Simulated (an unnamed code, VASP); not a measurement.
One calculation of NaTlS2, two programs

POSCAR

```
NaTlS2
1.0
    2.1096216242      1.2179906126      7.8105627415
   -2.1096216242      1.2179906126      7.8105627415
    0.0000000000     -2.4359812252      7.8105627415
Na Tl S
1 1 2
Direct
    1.0052141100      0.0052141100      0.0052141100
    0.4879204043      0.4879204043      0.4879204043
    0.3852830758      0.3852830758      0.3852830758
    0.8715824099      0.8715824099      0.8715824099
```

The input INCAR.step1:

```
PREC = Accurate
ENCUT = 520
ISMEAR = -1
SIGMA = 0.02
LREAL = False
LASPH = True
NELM = 100
NBANDS = 24
GGA = PE
ALGO = Normal
EDIFF = 1E-4
LWAVE = True
LCHARG = False
```

INCAR.step2

```
PREC = Accurate
ENCUT = 520
EDIFF = 1E-6
ISMEAR = -1
SIGMA = 0.02
LREAL = False
LASPH = True
NELM = 100
ALGO = Normal
ISIF = 2
LWAVE = False
LCHARG = True
METAGGA = R2SCAN
LMIXTAU = True
LELF = True
LVHAR = True
NBANDS = 24
ISTART = 1
```

The input KPOINTS:

```
regular mesh
0
Gamma
  8 8 8
```

Input for the unnamed code:

```yaml
crystal:
  lattice:
    - [2.1096216242, 1.2179906126, 7.8105627415]
    - [-2.1096216242, 1.2179906126, 7.8105627415]
    - [0.0, -2.4359812252, 7.8105627415]
  atoms:
    - { symbol: Na, position: [1.00521411, 0.00521411, 0.00521411] }
    - { symbol: Tl, position: [0.4879204043, 0.4879204043, 0.4879204043] }
    - { symbol: S, position: [0.3852830758, 0.3852830758, 0.3852830758] }
    - { symbol: S, position: [0.8715824099, 0.8715824099, 0.8715824099] }
kpoints:
  mp_grid: { grid: [8, 8, 8] }
  band_path:
    path:
      - [0.0, 0.0, 0.0]
      - [-0.5, -0.5, -0.5]
      - [-0.5, -0.1848754028, -0.8151245972]
      - [-0.1848754028, 0.1848754028, -0.5]
      - [0.0, 0.0, -0.5]
      - [0.0, 0.3424377014, -0.3424377014]
      - [-0.3424377014, 0.0, -0.6575622986]
      - [-0.5, 0.0, -0.5]
      - [0.194661, 0.194661, 0.194661]
    npoints: 1
hamiltonian:
  xc: r2scan
scf:
  occupations: { method: fermi_dirac, width: 0.02 }
  n_extra_bands: 5
output:
  forces: true
  stress: true
  eigenvalues: true
  write_density: true
  write_potential: true
  elf: true
  volumetric_format: npy
```

Change from the starting cell: uniaxial_z strain +6.0%.

Alike in both runs: task single point; functional r2SCAN; k mesh 8 × 8 × 8; occupations fermi-dirac, width 0.02 eV; no spin polarisation.

|  | VASP | unnamed code |
| --- | --- | --- |
| version | VASP 6.6.1 | unnamed code |
| potentials or method | VASP PAW PBE potentials, release 64 (Na_pv, Tl_d, S) | plane waves, PAW |
| plane-wave cutoff (eV) | 520 | 500 |
| valence electrons in the cell | 32 | 34 |

VASP gave:

| Item | Value |
| --- | --- |
| pressure (GPa) | -1.4 |
| traceless stress, the component that is largest in VASP (GPa) | -1.04 |
| rms of the force components (eV/Å) | 0.017 |

Q: Which values does the unnamed code return?

A: Pressure (GPa): -1.3; traceless stress, the component that is largest in VASP (GPa): -0.99; rms of the force components (eV/Å): 0.004.

VASP's potentials were made for PBE, not for r2SCAN. Atom by atom the forces differ by 0.013 eV/Å (rms over components). VASP's potentials hold 32 valence electrons a cell and the unnamed code's 34, so a difference there can come from the potentials and not from the codes.

Spin-orbit coupling is off throughout.

Cost of the runs:

|  | unnamed code | VASP |
| --- | --- | --- |
| wall time | 23 s | not given |
| run on | 4 threads | 1 core |
| processor | not recorded | Intel Xeon Platinum 8259CL (Skylake/Cascade Lake) |
| launch command | `dft run input.yaml --threads 4 --pin off --max-ram 3686MiB --backend cpu --events-out ev --progress --plain --runs-dir out` | `mpirun -np 1 vasp_std > vasp.out` |

Each time is that of a single run on a host shared with other jobs, which can slow it. A run may also have computed things that aren't shown. The unnamed code was a development build.
